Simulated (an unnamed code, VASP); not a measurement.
ZnSe: VASP beside the unnamed code

POSCAR

```
ZnSe
1.0
    0.0000000000      2.8147806350      2.8147806350
    2.8147806350      0.0000000000      2.8147806350
    2.8147806350      2.8147806350      0.0000000000
Se Zn
1 1
Direct
    0.7500000000      0.7500000000      0.7500000000
    0.0000000000      0.0000000000      0.0000000000
```

Contents of INCAR.step1:

```
  PREC = Accurate
  ENCUT = 520
  EDIFF = 1E-5
  ISMEAR = -1
  SIGMA = 0.05
  LREAL = False
  LASPH = True
  NELM = 80
  ALGO = Normal
  ISIF = 2
  LWAVE = True
  LCHARG = False
  NBANDS = 16
  GGA = PE
```

Contents of INCAR.step2:

```
  PREC = Accurate
  ENCUT = 520
  EDIFF = 1E-6
  ISMEAR = -1
  SIGMA = 0.05
  LREAL = False
  LASPH = True
  NELM = 80
  ALGO = Normal
  ISIF = 2
  LWAVE = False
  LCHARG = False
  METAGGA = R2SCAN
  LHFCALC = True
  AEXX = 0.1
  LMIXTAU = True
  PRECFOCK = Normal
  NBANDS = 16
  ISTART = 1
```

The input KPOINTS:

```
regular mesh
0
Gamma
  4 4 4
```

The input input.yaml:

```yaml
crystal:
  lattice:
    - [0.0, 2.814780635, 2.814780635]
    - [2.814780635, 0.0, 2.814780635]
    - [2.814780635, 2.814780635, 0.0]
  atoms:
    - { symbol: Se, position: [0.75, 0.75, 0.75] }
    - { symbol: Zn, position: [0.0, 0.0, 0.0] }
hamiltonian:
  xc: r2scanh
  pseudopotentials: { kind: paw }
kpoints:
  mp_grid: { grid: [4, 4, 4] }
scf:
  occupations: { method: fermi_dirac, width: 0.05 }
output:
  forces: true
  stress: true
  eigenvalues: true
  write_density: true
  write_potential: true
  elf: true
  volumetric_format: npy
```

Alike in both runs: task single point; functional r2SCANh; k mesh 4 × 4 × 4; occupations fermi-dirac, width 0.05 eV; no spin polarisation.

|  | VASP | unnamed code |
| --- | --- | --- |
| version | VASP 6.6.1 | unnamed code |
| potentials or method | VASP PAW PBE potentials, release 64 (Se, Zn) | unnamed-code PAW |
| plane-wave cutoff (eV) | 520 | 500 |
| valence electrons in the cell | 18 | 28 |

|  | VASP | unnamed code | unnamed code less VASP |
| --- | --- | --- | --- |
| gap on the k mesh at the Fermi level (eV) | 2.60 | 2.58 | -0.018 |
| least direct gap on the mesh (eV) | 2.60 | 2.58 | -0.018 |
| pressure (GPa) | 1.6 | 1.6 | +0.02 |

VASP's potentials were made for PBE, not for r2SCANh. With one functional, cell and mesh, what is left measures potentials, basis and numerics. VASP's potentials hold 18 valence electrons a cell and the unnamed code's 28, so a difference there can come from the potentials and not from the codes.

The k mesh is coarse, so the values compare programs but aren't converged.

Run times:

|  | VASP | unnamed code |
| --- | --- | --- |
| wall time | not given | 12 s |
| run on | 1 core | 2 threads |
| processor | Intel Xeon Platinum 8488C (Sapphire Rapids) | Arm Neoverse V1 |
| launch command | `mpirun -np 1 vasp_std > vasp.out` | `dft run input.yaml --threads 2 --pin off --max-ram 5632MiB --backend cpu --events-out ev --progress --plain --runs-dir out` |

Each time is that of a single run on a host shared with other jobs, which can slow it. A time includes anything else that the run computed. The unnamed code was a development build. These times show the scale of the cost.
